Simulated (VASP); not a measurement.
Set up this calculation in VASP 6.6.1, as the native input.

```yaml
Task: relaxation of cell and atoms
Functional: PBE
Potentials_or_basis: VASP PAW PBE potentials, release 64 (Mg, Zn, O)
Cutoff: 600 eV
k_mesh: 6 × 6 × 6
Occupations: gaussian, width 0.02 eV
Spin: no spin polarisation
Dipole_correction: no
Further_INCAR_settings: ALGO = Normal; EDIFF = 1e-06; IBRION = 2; EDIFFG = -0.01; NSW = 100; ISIF = 3
```

The structure of MgZn3O4 lies in POSCAR:

```
MgZn3O4
1.0
    4.5982569100      0.0000000000      0.0000000000
    0.0000000000      4.5982569100      0.0000000000
    0.0000000000      0.0000000000      4.5982569100
Mg Zn O
1 3 4
Direct
    0.5000000000      0.5000000000      0.5000000000
    0.5000000000      0.0000000000      0.0000000000
    0.0000000000      0.0000000000      0.5000000000
    0.0000000000      0.5000000000      0.0000000000
    0.2500000000      0.7500000000      0.2500000000
    0.2500000000      0.2500000000      0.7500000000
    0.7500000000      0.7500000000      0.7500000000
    0.7500000000      0.2500000000      0.2500000000
```

The input as run:

INCAR

```
SYSTEM = MgZn3O4
PREC = Accurate
ENCUT = 600
EDIFF = 1E-6
ISMEAR = 0
SIGMA = 0.02
LREAL = .FALSE.
LASPH = .TRUE.
NELM = 80
ALGO = Normal
ISIF = 3
LWAVE = .FALSE.
LCHARG = .FALSE.
GGA = PE
IBRION = 2
NSW = 100
EDIFFG = -0.01
```

KPOINTS

```
Automatic mesh
0
G
  6 6 6
  0 0 0
```

Potentials or basis: VASP PAW PBE potentials, release 64 (Mg, Zn, O).

Run with:

```console
$ cat potpaw_PBE.64/Mg/POTCAR potpaw_PBE.64/Zn/POTCAR potpaw_PBE.64/O/POTCAR > POTCAR
$ mpirun -np 1 vasp_std > vasp.out
```

Results of the run:

```yaml
Relaxed_volume: 12.32 Å³/atom
Relaxed_cell: a = 4.619 Å, b = 4.619 Å, c = 4.619 Å, α = 90.00°, β = 90.00°, γ = 90.00°
Space_group_after_relaxing_to_0.05_Å: P-43m (No. 215)
Energy_gained_by_relaxing: 2.1 meV/atom
Ionic_steps: 5
Pressure_after_relaxing: 0.0 GPa
Band_gap_on_the_k_mesh: 1.27 eV, direct
```

It took 2.3 min on 1 thread of Intel(R) Xeon(R) 6975P-C (Granite Rapids), on a shared host, peak memory 0.3 GiB.
